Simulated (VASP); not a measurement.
# InSe (P-6m2) in VASP: a series of runs

The runs below take InSe through single point, with PBEsol.

Program: VASP 6.6.1. These are calculated values, not measurements. Logs are shortened: lines on timing, memory, paths and dates and some standing lists are left out, and cuts for length are marked.

### Step 1. The cell of the first run

The structure is hexagonal, space group P-6m2 (No. 187). Conventional cell: a = 4.047 Å, b = 4.047 Å, c = 18.052 Å, α = 90.00°, β = 90.00°, γ = 120.00°. In (site symmetry 3m) has 3 Se at 2.65 Å and 1 In at 2.79 Å within 3.5 Å. Within 3.5 Å of In (site symmetry 3m) lie 3 Se at 2.65 Å and 1 In at 2.79 Å. Within 3.5 Å of Se (site symmetry 3m) lie 3 In at 2.65 Å. Within 3.5 Å of Se (site symmetry 3m) lie 3 In at 2.65 Å.

### Step 2. Single point, PBEsol

File INCAR:

```
SYSTEM = InSe
  ALGO = Normal
  EDIFF = 1E-6
  ENCUT = 500
  GGA = PS
  GGA_COMPAT = .FALSE.
  ISIF = 2
  ISMEAR = 0
  LASPH = .TRUE.
  LCHARG = .FALSE.
  LREAL = .FALSE.
  LWAVE = .FALSE.
  NBANDS = 48
  NELM = 120
  PREC = Accurate
  SIGMA = 0.1
```

File KPOINTS:

```
k-points
0
G
  6 6 1
  0 0 0
```

File POSCAR:

```
InSe
1.0
    4.0473293200      0.0000000000      0.0000000000
   -2.0236646600      3.5050900000      0.0000000000
    0.0000000000      0.0000000000     18.0520649100
In Se
4 4
Direct
    0.0000000000      0.0000000000      0.5773936800
    0.0000000000      0.0000000000      0.4226063200
    0.3333333300      0.6666666700      0.9226095100
    0.3333333300      0.6666666700      0.0773904900
    0.6666666700      0.3333333300      0.8530000700
    0.6666666700      0.3333333300      0.1469999300
    0.3333333300      0.6666666700      0.6470157200
    0.3333333300      0.6666666700      0.3529842800
```

Potentials or basis: VASP PAW PBE potentials, release 64 (In_d, Se).

Started as:

```console
$ cat potpaw_PBE.64/In_d/POTCAR potpaw_PBE.64/Se/POTCAR > POTCAR
$ mpirun -np 1 vasp_std > vasp.out
```

OUTCAR:

```text
SYSTEM = InSe
   EDIFF = 1E-6
   ENCUT = 500
   GGA = PS
   ISIF = 2
   ISMEAR = 0
   LASPH = .TRUE.
   LREAL = .FALSE.
   NELM = 120
   PREC = Accurate

 ion  position               nearest neighbor table
   1  0.000  0.000  0.577-   7 2.65   7 2.65   7 2.65   2 2.79
   2  0.000  0.000  0.423-   8 2.65   8 2.65   8 2.65   1 2.79
   3  0.333  0.667  0.923-   5 2.65   5 2.65   5 2.65   4 2.79
   4  0.333  0.667  0.077-   6 2.65   6 2.65   6 2.65   3 2.79
   5  0.667  0.333  0.853-   3 2.65   3 2.65   3 2.65
   6  0.667  0.333  0.147-   4 2.65   4 2.65   4 2.65
   7  0.333  0.667  0.647-   1 2.65   1 2.65   1 2.65
   8  0.333  0.667  0.353-   2 2.65   2 2.65   2 2.65

  LATTYP: Found a hexagonal cell.
 ALAT       =     4.0473293200
 C/A-ratio  =     4.4602411820

  Lattice vectors:

 A1 = (   4.0473293200,   0.0000000000,   0.0000000000)
 A2 = (  -2.0236646600,   3.5050900000,   0.0000000000)
 A3 = (   0.0000000000,   0.0000000000,  18.0520649100)

Analysis of symmetry for initial positions (statically):
=====================================================================
 Subroutine PRICEL returns:
 Original cell was already a primitive cell.

 Routine SETGRP: Setting up the symmetry group for a
 hexagonal supercell.

 Subroutine GETGRP returns: Found 12 space group operations
 (whereof 12 operations were pure point group operations)
 out of a pool of 24 trial point group operations.

The static configuration has the point symmetry D_3h.

Analysis of symmetry for dynamics (positions and initial velocities):
=====================================================================
 Subroutine PRICEL returns:
 Original cell was already a primitive cell.

 Routine SETGRP: Setting up the symmetry group for a
 hexagonal supercell.

 Subroutine GETGRP returns: Found 12 space group operations
 (whereof 12 operations were pure point group operations)
 out of a pool of 24 trial point group operations.

The dynamic configuration has the point symmetry D_3h.

 Subroutine INISYM returns: Found 12 space group operations
 (whereof 12 operations are pure point group operations),
 and found     1 'primitive' translations

----------------------------------------------------------------------------------------

                                     Primitive cell

  volume of cell :     256.0912

[... 85 lines left out ...]
   NSW    =      0    number of steps for IOM
   IBRION =     -1    ionic relax: 0-MD 1-quasi-New 2-CG
   NFREE  =      0    steps in history (QN), initial steepest desc. (CG)
   ISIF   =      2    stress and relaxation
   ISYM   =      2    0-nonsym 1-usesym 2-fastsym
   POTIM  = 0.5000    time-step for ionic-motion
   TEBEG  =    0.0;   TEEND  =   0.0 temperature during run
   PSTRESS=    0.0 pullay stress
   NELECT =      76.0000    total number of electrons
   NUPDOWN=      -1.0000    fix difference up-down
   EMIN   =  10.00;   EMAX   =-10.00  energy-range for DOS
   EFERMI =   0.00;   METHOD = LEGACY
   ISMEAR =     0;   SIGMA  =   0.10  broadening in eV -4-tet -1-fermi 0-gaus
   EFERMI_NEDOS =   21; number of points for ismear=-14 and -15
   IALGO  =     38    algorithm
   IMIX   =      4    mixing-type and parameters
     AMIX     =   0.40;   BMIX     =  1.00
     AMIX_MAG =   1.60;   BMIX_MAG =  1.00
  volume/ion in A,a.u.               =      32.01       216.02
  Fermi-wavevector in a.u.,A,eV,Ry     =   1.091980  2.063542 16.223849  1.192419
  Thomas-Fermi vector in A             =   2.228236
   LORBIT       =      0    0 simple, 1 ext, 2 COOP (PROOUT), +10 PAW based schemes
   GGA     = PS    functional components
   LHFCALC =     F    Hartree Fock is set to
   AEXX    =    0.0000 exact exchange contribution
   IVDW    =     0    specifies the selected vdW correction
   LEPSILON=     F    determine dielectric tensor
   LRPA    =     F    only Hartree local field effects (RPA)
 non-spin polarized calculation
 Gauss-broadening in eV      SIGMA  =   0.10
  energy-cutoff  :      500.00
  volume of cell :      256.09
 maximum number of plane-waves:      6563
 NGX is ok and might be reduce to    30

 number of electron      76.0000024 magnetization

 Free energy of the ion-electron system (eV)
  ---------------------------------------------------
  ext. energy  EPLUGINS =         0.00000000
  ---------------------------------------------------
  free energy    TOTEN  =       -31.12791756 eV

  energy without entropy =      -31.12791740  energy(sigma->0) =      -31.12791748

 E-fermi :   3.2214     XC(G=0):  -8.5825

 val. band max:        2.9072149682   @ k =   0.0000   0.0000   0.0000
 cond. band min:       3.5356100418   @ k =   0.0000   0.0000   0.0000
 fundamental gap:      0.6283950736
 Fermi energy:         3.2214149651

 k-point     1 :       0.0000    0.0000    0.0000
  band No.  band energies     occupation
      1     -11.5577      2.00000
      2     -11.5514      2.00000
      3     -11.3671      2.00000
      4     -11.3671      2.00000
      5     -11.3609      2.00000
      6     -11.3609      2.00000
[... 346 lines left out ...]
     47       8.7218      0.00000
     48       8.7356      0.00000

------------------------ aborting loop because EDIFF is reached ----------------------------------------

  FORCE on cell =-STRESS in cart. coord.  units (eV):
  Direction    XX          YY          ZZ          XY          YZ          ZX
  --------------------------------------------------------------------------------------
  -------------------------------------------------------------------------------------
  Total       -1.3386492     -1.3386492     -0.7949434      0.0000000     -0.0000000      0.0000000
  in kB       -8.3749606     -8.3749605     -4.9733864      0.0000000     -0.0000000      0.0000000
  external PRESSURE =      -7.2411025 kB  Pullay stress =       0.0000000 kB

 VOLUME and BASIS-vectors are now :
 -----------------------------------------------------------------------------
  energy-cutoff  :      500.00
  volume of cell :      256.09
      direct lattice vectors                 reciprocal lattice vectors
     4.047329320  0.000000000  0.000000000     0.247076509  0.142649689  0.000000000
    -2.023664660  3.505090000  0.000000000     0.000000000  0.285299379  0.000000000
     0.000000000  0.000000000 18.052064910     0.000000000  0.000000000  0.055395325

 POSITION                                       TOTAL-FORCE (eV/Angst)
 -----------------------------------------------------------------------------------
      0.00000      0.00000     10.42315         0.000000     -0.000000     -0.085514
      0.00000      0.00000      7.62892         0.000000     -0.000000      0.085514
     -0.00000      2.33673     16.65501         0.000000      0.000000      0.087082
     -0.00000      2.33673      1.39706         0.000000     -0.000000     -0.087082
      2.02366      1.16836     15.39841        -0.000000      0.000000     -0.030209
      2.02366      1.16836      2.65365        -0.000000      0.000000      0.030209
     -0.00000      2.33673     11.67997        -0.000000      0.000000      0.030040
     -0.00000      2.33673      6.37210        -0.000000      0.000000     -0.030040
 -----------------------------------------------------------------------------------
    total drift:                                0.000017     -0.000010      0.000000

  FREE ENERGIE OF THE ION-ELECTRON SYSTEM (eV)
  ---------------------------------------------------
  free  energy   TOTEN  =       -31.1279175595 eV

  energy  without entropy=      -31.1279173977  energy(sigma->0) =      -31.12791748
```

OSZICAR:

```text
N       E                     dE             d eps       ncg     rms          rms(c)
DAV:   1     0.763924513227E+03    0.76392E+03   -0.32770E+04   672   0.167E+03
DAV:   2     0.852383573530E+02   -0.67869E+03   -0.65768E+03   672   0.451E+02
DAV:   3    -0.249089965387E+02   -0.11015E+03   -0.10681E+03   824   0.191E+02
DAV:   4    -0.318150825562E+02   -0.69061E+01   -0.68597E+01   800   0.488E+01
DAV:   5    -0.320735564761E+02   -0.25847E+00   -0.25834E+00   832   0.964E+00    0.965E+00
DAV:   6    -0.311886380506E+02    0.88492E+00   -0.13797E+00   848   0.166E+01    0.561E+00
DAV:   7    -0.311363767186E+02    0.52261E-01   -0.93466E-01   992   0.598E+00    0.133E+00
DAV:   8    -0.311265267323E+02    0.98500E-02   -0.10749E-01   952   0.330E+00    0.102E+00
DAV:   9    -0.311276086447E+02   -0.10819E-02   -0.16836E-02   760   0.513E-01    0.473E-01
DAV:  10    -0.311276904447E+02   -0.81800E-04   -0.18101E-03  1032   0.406E-01    0.199E-01
DAV:  11    -0.311279095259E+02   -0.21908E-03   -0.81903E-04   824   0.198E-01    0.488E-02
DAV:  12    -0.311279042737E+02    0.52522E-05   -0.89436E-05  1000   0.746E-02    0.383E-02
DAV:  13    -0.311279171725E+02   -0.12899E-04   -0.20774E-05   792   0.205E-02    0.106E-02
DAV:  14    -0.311279175595E+02   -0.38705E-06   -0.35405E-06   728   0.232E-02
   1 F= -.31127918E+02 E0= -.31127917E+02  d E =-.161776E-06
```

Wall time 2.6 min (1 thread of Oxide Virtual Turin-like, shared host); peak memory 0.32 GiB.

What came out:

* Free energy: -31.1279 eV
* Pressure: -0.7 GPa
* Largest force: 0.087 eV/Å
* Band gap on the k mesh: 0.63 eV

Forces on the atoms (eV/Å):
```
In   0.000  0.000 -0.086
In   0.000  0.000  0.086
In   0.000  0.000  0.087
In   0.000  0.000 -0.087
Se   0.000  0.000 -0.030
Se   0.000  0.000  0.030
Se   0.000  0.000  0.030
Se   0.000  0.000 -0.030
```

Stress tensor (GPa, compression positive):
```
-0.84  0.00  0.00
 0.00 -0.84  0.00
 0.00  0.00 -0.50
```

Caveat: the PAW data sets were made with another functional, which shifts forces and pressure a little; spin-orbit coupling is left out, which moves the levels of the heavy elements; this functional lacks dispersion, which binds layers or chains, so the pressure and a relaxed spacing across them are unreliable.

### Step 3. Single point, PBEsol

This run uses another cell than the first one, of 29.36 Å³/atom.

File INCAR:

```
PREC = Accurate ; ENCUT = 500
EDIFF = 1E-6 ; ISMEAR = 0
SIGMA = 0.02 ; LREAL = False
LASPH = True ; NELM = 120
ALGO = Normal ; ISIF = 2
LWAVE = False ; LCHARG = False
GGA = PS ; NBANDS = 48
GGA_COMPAT = False
```

File KPOINTS:

```
Automatic mesh
0
Gamma
  9 9 2
```

File POSCAR:

```
InSe
1.0
    4.0080347053      0.0000000000      0.0000000000
   -2.0040173527      3.4710598740      0.0000000000
    0.0000000000      0.0000000000     16.8848652069
In Se
4 4
Direct
    0.0000000000      0.0000000000      0.5822208509
    0.0000000000      0.0000000000      0.4177791491
    0.3333333333      0.6666666667      0.9177858178
    0.3333333333      0.6666666667      0.0822141822
    0.6666666667      0.3333333333      0.8421091595
    0.6666666667      0.3333333333      0.1578908405
    0.3333333333      0.6666666667      0.6578866813
    0.3333333333      0.6666666667      0.3421133187
```

Potentials or basis: VASP PAW PBE potentials, release 64 (In_d, Se).

Started as:

```console
$ cat potpaw_PBE.64/In_d/POTCAR potpaw_PBE.64/Se/POTCAR > POTCAR
$ mpirun -np 1 vasp_std > vasp.out
```

OUTCAR:

```text
PREC = Accurate
   ENCUT = 500
   EDIFF = 1E-6
   ISMEAR = 0
   LREAL = False
   LASPH = True
   NELM = 120
   ISIF = 2
   GGA = PS

 ion  position               nearest neighbor table
   1  0.000  0.000  0.582-   7 2.64   7 2.64   7 2.64   2 2.78
   2  0.000  0.000  0.418-   8 2.64   8 2.64   8 2.64   1 2.78
   3  0.333  0.667  0.918-   5 2.64   5 2.64   5 2.64   4 2.78
   4  0.333  0.667  0.082-   6 2.64   6 2.64   6 2.64   3 2.78
[... 1437 lines left out ...]
  -------------------------------------------------------------------------------------
  Total        0.0922370      0.0922370      0.0548872     -0.0000000      0.0000000      0.0000000
  in kB        0.6291068      0.6291068      0.3743607     -0.0000000      0.0000000      0.0000000
  external PRESSURE =       0.5441914 kB  Pullay stress =       0.0000000 kB

 VOLUME and BASIS-vectors are now :
 -----------------------------------------------------------------------------
  energy-cutoff  :      500.00
  volume of cell :      234.90
      direct lattice vectors                 reciprocal lattice vectors
     4.008034705  0.000000000  0.000000000     0.249498838  0.144048221  0.000000000
    -2.004017353  3.471059874  0.000000000     0.000000000  0.288096442  0.000000000
     0.000000000  0.000000000 16.884865207     0.000000000  0.000000000  0.059224636

 POSITION                                       TOTAL-FORCE (eV/Angst)
 -----------------------------------------------------------------------------------
      0.00000      0.00000      9.83072         0.000000     -0.000000     -0.018234
      0.00000      0.00000      7.05414        -0.000000      0.000000      0.018234
     -0.00000      2.31404     15.49669         0.000000     -0.000000      0.018253
     -0.00000      2.31404      1.38818         0.000000     -0.000000     -0.018253
      2.00402      1.15702     14.21890        -0.000000      0.000000     -0.019978
      2.00402      1.15702      2.66597        -0.000000      0.000000      0.019978
     -0.00000      2.31404     11.10833        -0.000000      0.000000      0.019933
     -0.00000      2.31404      5.77654        -0.000000      0.000000     -0.019933
 -----------------------------------------------------------------------------------
    total drift:                                0.000000     -0.000000     -0.000000

  FREE ENERGIE OF THE ION-ELECTRON SYSTEM (eV)
  ---------------------------------------------------
  free  energy   TOTEN  =       -31.1959517951 eV

  energy  without entropy=      -31.1959517951  energy(sigma->0) =      -31.19595180
```

OSZICAR:

```text
N       E                     dE             d eps       ncg     rms          rms(c)
DAV:   1     0.774615623426E+03    0.77462E+03   -0.33094E+04  2304   0.172E+03
DAV:   2     0.856452619776E+02   -0.68897E+03   -0.66753E+03  2312   0.461E+02
DAV:   3    -0.246949112612E+02   -0.11034E+03   -0.10689E+03  2784   0.192E+02
DAV:   4    -0.318457486768E+02   -0.71508E+01   -0.70971E+01  2776   0.485E+01
DAV:   5    -0.321161217995E+02   -0.27037E+00   -0.27026E+00  2840   0.966E+00    0.996E+00
DAV:   6    -0.312570037396E+02    0.85912E+00   -0.13455E+00  2984   0.167E+01    0.574E+00
DAV:   7    -0.312044120680E+02    0.52592E-01   -0.90543E-01  3344   0.594E+00    0.132E+00
DAV:   8    -0.311954271609E+02    0.89849E-02   -0.10390E-01  3320   0.325E+00    0.102E+00
DAV:   9    -0.311959457709E+02   -0.51861E-03   -0.16170E-02  2640   0.507E-01    0.473E-01
DAV:  10    -0.311957932545E+02    0.15252E-03   -0.18408E-03  3648   0.430E-01    0.210E-01
DAV:  11    -0.311959561558E+02   -0.16290E-03   -0.75162E-04  2976   0.190E-01    0.526E-02
DAV:  12    -0.311959445377E+02    0.11618E-04   -0.86969E-05  3384   0.826E-02    0.343E-02
DAV:  13    -0.311959516517E+02   -0.71140E-05   -0.15748E-05  2672   0.189E-02    0.122E-02
DAV:  14    -0.311959517951E+02   -0.14337E-06   -0.31965E-06  2184   0.213E-02
   1 F= -.31195952E+02 E0= -.31195952E+02  d E =-.576616E-19
```

Wall time 7.4 min (1 thread of Oxide Virtual Turin-like, shared host); peak memory 0.41 GiB.

What came out:

| Item | Value |
| --- | --- |
| Free energy | -31.1960 eV |
| Pressure | 0.1 GPa |
| Largest force | 0.020 eV/Å |
| Band gap on the k mesh | 0.37 eV |

Forces in eV/Å, atoms in the order of the input:
```
In   0.000  0.000 -0.018
In   0.000  0.000  0.018
In   0.000  0.000  0.018
In   0.000  0.000 -0.018
Se   0.000  0.000 -0.020
Se   0.000  0.000  0.020
Se   0.000  0.000  0.020
Se   0.000  0.000 -0.020
```

Levels at points of the mesh, in eV from the valence-band top:
```tsv
k point	band 35	band 36	band 37	band 38	band 39	band 40	band 41	band 42
(0.00, 0.00, 0.00)	-1.19	-1.11	-1.11	0.00	0.37	1.63	2.01	2.08
(0.00, 0.00, 0.50)	-1.13	-1.13	-0.92	-0.89	1.14	1.19	2.06	2.07
```

Caveat: the PAW data sets were made with another functional, which shifts forces and pressure a little; spin-orbit coupling is left out, which moves the levels of the heavy elements; this functional lacks dispersion, which binds layers or chains, so the pressure and a relaxed spacing across them are unreliable.

(Continued in part 2 of 2.)
